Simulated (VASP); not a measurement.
## Ta2F: relaxation of cell and atoms with PBE

Ta2F:

```xyz
3
Lattice="2.7568 0.0000 0.0000 0.0000 2.7568 0.0000 0.0000 0.0000 6.9777" Properties=species:S:1:pos:R:3 pbc="T T T"
Ta    0.0000    0.0000    2.0908
Ta    0.0000    0.0000    4.8869
F     0.0000    0.0000    0.0000
```

The cell was generated, and may not be a known phase.

* Program: VASP 6.6.1
* Task: relaxation of cell and atoms
* Functional: PBE
* Potentials or basis: VASP PAW PBE potentials, release 64 (Ta_pv, F)
* Cutoff: 600 eV
* k mesh: 16 × 16 × 8
* Occupations: gaussian, width 0.1 eV
* Spin: no spin polarisation
* Dipole correction: no
* Further INCAR settings: ALGO = Normal; EDIFF = 1e-06; IBRION = 2; EDIFFG = -0.01; NSW = 100; ISIF = 3

```yaml
Relaxed_volume: 17.72 Å³/atom
Relaxed_cell: a = 2.760 Å, b = 2.760 Å, c = 6.975 Å, α = 90.00°, β = 90.00°, γ = 90.00°
Space_group_after_relaxing_to_0.1_Å: P4/mmm (No. 123)
Energy_gained_by_relaxing: 0.1 meV/atom
Ionic_steps: 3
Pressure_after_relaxing: 0.0 GPa
Largest_force_after_relaxing: 0.009 eV/Å
Band_gap_on_the_k_mesh: zero (an odd number of electrons rules out a gap without spin polarisation)
```

Forces in eV/Å, atoms in the order of the input:
```
Ta   0.000  0.000  0.009
Ta   0.000  0.000 -0.009
F    0.000  0.000  0.000
```

Step by step:
| step | energy change (eV) | largest force (eV/Å) | pressure (GPa) | volume (Å³) |
| --- | --- | --- | --- | --- |
| 1 | 0.0000 | 0.0185 | 0.27 | 53.03 |
| 2 | 0.0000 | 0.0009 | -0.20 | 53.26 |
| 3 | -0.0002 | 0.0092 | 0.00 | 53.15 |

Final structure:
```yaml
crystal:
  lattice:
    - [2.76029, 0.00000, 0.00000]
    - [0.00000, 2.76029, 0.00000]
    - [0.00000, 0.00000, 6.97546]
  atoms:
    - { symbol: Ta, position: [0.00000, 0.00000, 0.29971] }
    - { symbol: Ta, position: [0.00000, 0.00000, 0.70029] }
    - { symbol: F, position: [0.00000, 0.00000, 0.00000] }
```

Levels at points of the mesh, in eV from the Fermi level:
```
           k point  band 12  band 13  band 14  band 15  band 16  band 17
(0.00, 0.00, 0.00)    -4.81    -2.79    -2.34    -2.02     2.20     2.85
(0.50, 0.00, 0.00)    -2.80    -2.26    -0.72    -0.67     1.57     2.04
(0.50, 0.50, 0.00)    -3.14    -1.20    -1.20     0.46     0.60     0.60
(0.00, 0.00, 0.50)    -5.05    -2.76    -2.37    -1.45     2.51     2.51
(0.50, 0.00, 0.50)    -2.98    -2.32     0.33     0.41     1.00     2.06
(0.50, 0.50, 0.50)    -3.23    -1.75    -1.75     1.48     1.48     1.70
```

Run time: 3.7 min on 1 thread of Intel(R) Xeon(R) 6975P-C (Granite Rapids) (shared host), peak memory 0.38 GiB.

Caveat: spin-orbit coupling is left out, which moves the levels of the heavy elements.
